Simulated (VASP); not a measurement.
# Zn3Se2S (Cmc2_1) in VASP: notebook

Runs on Zn3Se2S. Level: PBE. Tasks: single point.

Everything below comes from runs of VASP 6.6.1. Logs are shortened: lines on timing, memory, paths and dates and some standing lists are left out, and cuts for length are marked.

### 1 The cell of the first run

It takes space group Cmc2_1 (No. 36, orthorhombic). The conventional cell has a = 11.943 Å, b = 6.890 Å, c = 6.527 Å, α = 90.00°, β = 90.00°, γ = 90.00°. Within 3.1 Å of Zn (site symmetry 1) lie 1 S at 2.36 Å and 3 Se at 2.48 Å. Within 3.1 Å of Zn (site symmetry m) lie 2 S at 2.37 Å and 2 Se at 2.48 Å. Se (site symmetry 1) has 4 Zn at 2.48 Å within 3.3 Å. Within 3.1 Å of S (site symmetry m) lie 4 Zn at 2.36 to 2.37 Å.

### 2 Single point, PBE

INCAR reads:

```
SYSTEM = Zn3Se2S
PREC = Accurate
ENCUT = 520
EDIFF = 1E-6
ISMEAR = 0
SIGMA = 0.1
LREAL = .False.
LASPH = .True.
NELM = 100
ALGO = Normal
ISIF = 2
LWAVE = .False.
LCHARG = .False.
GGA = PE
NBANDS = 66
```

KPOINTS reads:

```
regular mesh
0
Gamma
  4 4 4
  0 0 0
```

POSCAR reads:

```
Zn3Se2S
1.0
    5.9712693000     -3.4450322000      0.0000000000
    5.9712693000      3.4450322000      0.0000000000
    0.0000000000      0.0000000000      6.5274593000
Zn Se S
6 4 2
Direct
    0.1663060000      0.5121540000      0.4996460000
    0.8445010000      0.1554990000      0.5165590000
    0.4878460000      0.8336940000      0.4996460000
    0.5121540000      0.1663060000      0.9996460000
    0.1554990000      0.8445010000      0.0165590000
    0.8336940000      0.4878460000      0.9996460000
    0.1667940000      0.5034360000      0.8795050000
    0.4965640000      0.8332060000      0.8795050000
    0.5034360000      0.1667940000      0.3795050000
    0.8332060000      0.4965640000      0.3795050000
    0.8374610000      0.1625390000      0.8801390000
    0.1625390000      0.8374610000      0.3801390000
```

Potentials or basis: VASP PAW PBE potentials, release 64 (Zn, Se, S).

Run with:

```
$ cat potpaw_PBE.64/Zn/POTCAR potpaw_PBE.64/Se/POTCAR potpaw_PBE.64/S/POTCAR > POTCAR
$ mpirun -np 1 vasp_std > vasp.out
```

OUTCAR:

```text
SYSTEM = Zn3Se2S
   PREC = Accurate
   ENCUT = 520
   EDIFF = 1E-6
   ISMEAR = 0
   LREAL = .False.
   LASPH = .True.
   NELM = 100
   ISIF = 2
   GGA = PE

 ion  position               nearest neighbor table
   1  0.166  0.512  0.500-  12 2.36   9 2.48  10 2.48   7 2.48
   2  0.845  0.155  0.517-  12 2.37  11 2.37   9 2.48  10 2.48
   3  0.488  0.834  0.500-  12 2.36  10 2.48   9 2.48   8 2.48
   4  0.512  0.166  1.000-  11 2.36   7 2.48   8 2.48   9 2.48
   5  0.155  0.845  0.017-  11 2.37  12 2.37   7 2.48   8 2.48
   6  0.834  0.488  1.000-  11 2.36   8 2.48   7 2.48  10 2.48
   7  0.167  0.503  0.880-   4 2.48   6 2.48   5 2.48   1 2.48
   8  0.497  0.833  0.880-   6 2.48   4 2.48   5 2.48   3 2.48
   9  0.503  0.167  0.380-   1 2.48   3 2.48   2 2.48   4 2.48
  10  0.833  0.497  0.380-   3 2.48   1 2.48   2 2.48   6 2.48
  11  0.837  0.163  0.880-   4 2.36   6 2.36   5 2.37   2 2.37
  12  0.163  0.837  0.380-   1 2.36   3 2.36   2 2.37   5 2.37

  LATTYP: Found a base centered orthorhombic cell.
 ALAT       =     6.8900644000
 B/A-ratio  =     1.7332985451
 C/A-ratio  =     0.9473727561

  Lattice vectors:

 A1 = (  -5.9712693000,  -3.4450322000,   0.0000000000)
 A2 = (   5.9712693000,  -3.4450322000,   0.0000000000)
 A3 = (   0.0000000000,   0.0000000000,   6.5274593000)

Analysis of symmetry for initial positions (statically):
=====================================================================
 Subroutine PRICEL returns:
 Original cell was already a primitive cell.

 Routine SETGRP: Setting up the symmetry group for a
 base centered orthorhombic supercell.

 Subroutine GETGRP returns: Found  4 space group operations
 (whereof  2 operations were pure point group operations)
 out of a pool of  8 trial point group operations.

The static configuration has the point symmetry C_1h.
 The point group associated with its full space group is C_2v.

Analysis of symmetry for dynamics (positions and initial velocities):
=====================================================================
 Subroutine PRICEL returns:
 Original cell was already a primitive cell.

 Routine SETGRP: Setting up the symmetry group for a
 base centered orthorhombic supercell.

 Subroutine GETGRP returns: Found  4 space group operations
 (whereof  2 operations were pure point group operations)
 out of a pool of  8 trial point group operations.

The dynamic configuration has the point symmetry C_1h.
 The point group associated with its full space group is C_2v.

 Subroutine INISYM returns: Found  4 space group operations
 (whereof  2 operations are pure point group operations),
 and found     1 'primitive' translations

[... 126 lines left out ...]
   EFERMI_NEDOS =   21; number of points for ismear=-14 and -15
   IALGO  =     38    algorithm
   IMIX   =      4    mixing-type and parameters
     AMIX     =   0.40;   BMIX     =  1.00
     AMIX_MAG =   1.60;   BMIX_MAG =  1.00
  volume/ion in A,a.u.               =      22.38       151.03
  Fermi-wavevector in a.u.,A,eV,Ry     =   1.208383  2.283513 19.867094  1.460190
  Thomas-Fermi vector in A             =   2.343993
   LORBIT       =      0    0 simple, 1 ext, 2 COOP (PROOUT), +10 PAW based schemes
   GGA     = PE    functional components
   LHFCALC =     F    Hartree Fock is set to
   AEXX    =    0.0000 exact exchange contribution
   IVDW    =     0    specifies the selected vdW correction
   LEPSILON=     F    determine dielectric tensor
   LRPA    =     F    only Hartree local field effects (RPA)
 non-spin polarized calculation
 Gauss-broadening in eV      SIGMA  =   0.10
  energy-cutoff  :      520.00
  volume of cell :      268.56
 maximum number of plane-waves:      7252
 NGX is ok and might be reduce to    54

 number of electron     108.0000010 magnetization

 Free energy of the ion-electron system (eV)
  ---------------------------------------------------
  ext. energy  EPLUGINS =         0.00000000
  ---------------------------------------------------
  free energy    TOTEN  =       -37.73491755 eV

  energy without entropy =      -37.73491755  energy(sigma->0) =      -37.73491755

 E-fermi :   1.9848     XC(G=0):  -9.2821

 val. band max:        1.5339313238   @ k =   0.0000   0.0000   0.0000
 cond. band min:       3.0042332090   @ k =   0.0000   0.0000   0.0000
 fundamental gap:      1.4703018852
 Fermi energy:         1.9848441995

 k-point     1 :       0.0000    0.0000    0.0000
  band No.  band energies     occupation
      1     -11.5266      2.00000
      2     -10.7625      2.00000
      3     -10.5913      2.00000
      4     -10.5673      2.00000
      5     -10.4887      2.00000
      6     -10.4877      2.00000
[... 1438 lines left out ...]
     65       6.9885      0.00000
     66       6.9885      0.00000

------------------------ aborting loop because EDIFF is reached ----------------------------------------

  FORCE on cell =-STRESS in cart. coord.  units (eV):
  Direction    XX          YY          ZZ          XY          YZ          ZX
  --------------------------------------------------------------------------------------
  -------------------------------------------------------------------------------------
  Total        0.2587372      0.2901235      0.3418065      0.0000000      0.0000000      0.0000000
  in kB        1.5436022      1.7308500      2.0391860      0.0000000      0.0000000      0.0000000
  external PRESSURE =       1.7712127 kB  Pullay stress =       0.0000000 kB

 VOLUME and BASIS-vectors are now :
 -----------------------------------------------------------------------------
  energy-cutoff  :      520.00
  volume of cell :      268.56
      direct lattice vectors                 reciprocal lattice vectors
     5.971269300 -3.445032200  0.000000000     0.083734291 -0.145136524  0.000000000
     5.971269300  3.445032200  0.000000000     0.083734291  0.145136524  0.000000000
     0.000000000  0.000000000  6.527459300     0.000000000  0.000000000  0.153198964

 POSITION                                       TOTAL-FORCE (eV/Angst)
 -----------------------------------------------------------------------------------
      4.05127      1.19146      3.26142         0.001492      0.000932     -0.005554
      5.97127     -2.37363      3.37182        -0.000000     -0.001605      0.002285
      7.89127      1.19146      3.26142        -0.001492      0.000932     -0.005554
      4.05127     -1.19146      6.52515         0.001492     -0.000932     -0.005554
      5.97127      2.37363      0.10809        -0.000000      0.001605      0.002285
      7.89127     -1.19146      6.52515        -0.001492     -0.000932     -0.005554
      4.00212      1.15974      5.74093        -0.002053     -0.000832      0.005921
      7.94041      1.15974      5.74093         0.002053     -0.000832      0.005921
      4.00212     -1.15974      2.47720        -0.002053      0.000832      0.005921
      7.94041     -1.15974      2.47720         0.002053      0.000832      0.005921
      5.97127     -2.32513      5.74507        -0.000000      0.001177     -0.003019
      5.97127      2.32513      2.48134        -0.000000     -0.001177     -0.003019
 -----------------------------------------------------------------------------------
    total drift:                                0.000000     -0.000000     -0.000594

  FREE ENERGIE OF THE ION-ELECTRON SYSTEM (eV)
  ---------------------------------------------------
  free  energy   TOTEN  =       -37.7349175459 eV

  energy  without entropy=      -37.7349175459  energy(sigma->0) =      -37.73491755
```

Run time: 15 min. Hardware: 1 thread of Intel Xeon Platinum 8259CL at 2.50GHz (Skylake/Cascade Lake), shared host; peak memory 0.55 GiB.

Results:

- Free energy: -37.7349 eV
- Pressure: 0.2 GPa
- Largest force: 0.006 eV/Å
- Band gap on the k mesh: 1.47 eV

Forces in eV/Å, atoms in the order of the input:
```
Zn   0.001  0.001 -0.006
Zn   0.000 -0.002  0.002
Zn  -0.001  0.001 -0.006
Zn   0.001 -0.001 -0.006
Zn   0.000  0.002  0.002
Zn  -0.001 -0.001 -0.006
Se  -0.002 -0.001  0.006
Se   0.002 -0.001  0.006
Se  -0.002  0.001  0.006
Se   0.002  0.001  0.006
S    0.000  0.001 -0.003
S    0.000 -0.001 -0.003
```

### 3 Single point, PBE

INCAR: that of step 2 with these lines changed.

```diff
@@ -5,6 +5,6 @@
 ISMEAR = 0
-SIGMA = 0.1
+SIGMA = 0.02
 LREAL = .False.
 LASPH = .True.
-NELM = 100
+NELM = 80
 ALGO = Normal
```

KPOINTS reads:

```
regular mesh
0
Gamma
  6 6 4
  0 0 0
```

POSCAR is that of step 2.

Potentials or basis: VASP PAW PBE potentials, release 64 (Zn, Se, S).

Run with:

```
$ cat potpaw_PBE.64/Zn/POTCAR potpaw_PBE.64/Se/POTCAR potpaw_PBE.64/S/POTCAR > POTCAR
$ mpirun -np 1 vasp_std > vasp.out
```

Wall time 26 min (1 thread of Intel Xeon 8481C, shared host); peak memory 0.73 GiB.

The run converged. Its results:

```
Free energy            : -37.7371 eV
Pressure               : 0.2 GPa
Largest force          : 0.006 eV/Å
Band gap on the k mesh : 1.47 eV
```

Forces in eV/Å, atoms in the order of the input:
```
Zn   0.001  0.001 -0.006
Zn   0.000 -0.002  0.002
Zn  -0.001  0.001 -0.006
Zn   0.001 -0.001 -0.006
Zn   0.000  0.002  0.002
Zn  -0.001 -0.001 -0.006
Se  -0.002 -0.001  0.006
Se   0.002 -0.001  0.006
Se  -0.002  0.001  0.006
Se   0.002  0.001  0.006
S    0.000  0.001 -0.003
S    0.000 -0.001 -0.003
```

Levels at points of the mesh, in eV from the valence-band top:
```tsv
k point	band 50	band 51	band 52	band 53	band 54	band 55	band 56	band 57	band 58	band 59
(0.00, 0.00, 0.00)	-0.86	-0.82	-0.08	-0.01	0.00	1.47	2.52	4.08	4.09	5.36
(0.50, 0.00, 0.00)	-0.91	-0.83	-0.80	-0.73	-0.67	3.28	3.70	3.79	3.79	4.46
(0.50, 0.50, 0.00)	-0.94	-0.93	-0.89	-0.65	-0.58	3.27	3.69	3.77	3.80	4.42
(0.00, 0.00, 0.50)	-1.09	-0.45	-0.45	-0.43	-0.43	2.96	2.96	3.90	3.90	4.01
(0.50, 0.00, 0.50)	-1.42	-1.35	-1.35	-1.25	-1.25	3.10	3.10	4.14	4.14	4.27
(0.50, 0.50, 0.50)	-1.39	-1.35	-1.35	-1.26	-1.26	3.09	3.09	4.13	4.13	4.28
```

### 4 Single point, PBE

INCAR reads:

```
PREC = Accurate
ENCUT = 520
EDIFF = 1E-7
ISMEAR = 0
SIGMA = 0.02
LREAL = False
LASPH = True
NELM = 80
ALGO = Normal
ISIF = 2
LWAVE = False
LCHARG = False
GGA = PE
NBANDS = 66
```

KPOINTS reads:

```
regular mesh
0
Gamma
  6 6 4
```

POSCAR is that of step 3.

Run with:

```
$ cat potpaw_PBE.64/Zn/POTCAR potpaw_PBE.64/Se/POTCAR potpaw_PBE.64/S/POTCAR > POTCAR
$ mpirun -np 1 vasp_std > vasp.out
```

It took 25 min on 1 thread of Oxide Virtual Turin-like, shared host; peak memory 0.69 GiB.

The run converged. Its results:

| Quantity | Value |
| --- | --- |
| Free energy | -37.7371 eV |
| Pressure | 0.2 GPa |
| Largest force | 0.006 eV/Å |
| Band gap on the k mesh | 1.47 eV |

Forces on the atoms (eV/Å):
```
Zn   0.001  0.001 -0.006
Zn   0.000 -0.002  0.002
Zn  -0.001  0.001 -0.006
Zn   0.001 -0.001 -0.006
Zn   0.000  0.002  0.002
Zn  -0.001 -0.001 -0.006
Se  -0.002 -0.001  0.006
Se   0.002 -0.001  0.006
Se  -0.002  0.001  0.006
Se   0.002  0.001  0.006
S    0.000  0.001 -0.003
S    0.000 -0.001 -0.003
```

Levels at points of the mesh, in eV from the valence-band top:
```tsv
k point	band 51	band 52	band 53	band 54	band 55	band 56	band 57	band 58
(0.00, 0.00, 0.00)	-0.82	-0.08	-0.01	0.00	1.47	2.52	4.08	4.09
(0.50, 0.00, 0.00)	-0.83	-0.80	-0.73	-0.67	3.28	3.70	3.79	3.79
(0.50, 0.50, 0.00)	-0.93	-0.89	-0.65	-0.58	3.27	3.69	3.77	3.80
(0.00, 0.00, 0.50)	-0.45	-0.45	-0.43	-0.43	2.96	2.96	3.90	3.90
(0.50, 0.00, 0.50)	-1.35	-1.35	-1.25	-1.25	3.10	3.10	4.14	4.14
(0.50, 0.50, 0.50)	-1.35	-1.35	-1.26	-1.26	3.09	3.09	4.13	4.13
```
